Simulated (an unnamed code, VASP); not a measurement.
# AlNi: VASP beside the unnamed code

```
Al Ni
1.0
     2.74843    0.00000    0.00000
     0.00000    2.74843    0.00000
     0.00000    0.00000    2.89308
Al Ni
1 1
Direct
  0.00000 0.00000 0.00000
  0.50000 0.50000 0.50000
```

Change from the starting cell: strain -0.050 along x and y, +0.000 along z, atoms carried along.

Alike in both runs: task single point; functional PBE; k mesh 20 × 20 × 20; occupations gaussian, width 0.15 eV; no spin polarisation.

|  | VASP | unnamed code |
| --- | --- | --- |
| version | VASP 6.6.1 | unnamed code |
| potentials or method | VASP PAW PBE potentials, release 64 (Al, Ni) | scalar-relativistic, plane waves, PAW |
| plane-wave cutoff (eV) | 520 | 420 |
| valence electrons in the cell | 13 | 21 |

VASP gave:

| Property | Result |
| --- | --- |
| gap on the k mesh at the Fermi level (eV) | none |
| pressure (GPa) | 20.8 |
| traceless stress, the component that is largest in VASP (GPa) | -2.72 |

Problem. Which values does the unnamed code return?

Solution. gap on the k mesh at the Fermi level (eV): none; pressure (GPa): 20.6; traceless stress, the component that is largest in VASP (GPa): -2.66.

A gap of «none» marks a metal or a gap that the smearing closes. VASP's potentials hold 13 valence electrons a cell and the unnamed code's 21, so a difference there can come from the potentials and not from the codes.

Cost of the runs:

|  | VASP | unnamed code |
| --- | --- | --- |
| wall time | not given | 4.3 s |
| run on | 1 core | 2 threads |
| processor | Intel Xeon 8259CL | Arm Neoverse V2 |
| launch command | `mpirun -np 1 vasp_std > vasp.out` | `dft run input.yaml --threads 2 --pin off --max-ram 5120MiB --backend cpu --events-out ev --progress --plain --runs-dir out` |

Each run was timed once on a shared host, so it is rough. A run may also have computed things that aren't shown. The unnamed code was a development build. These times show the scale of the cost.
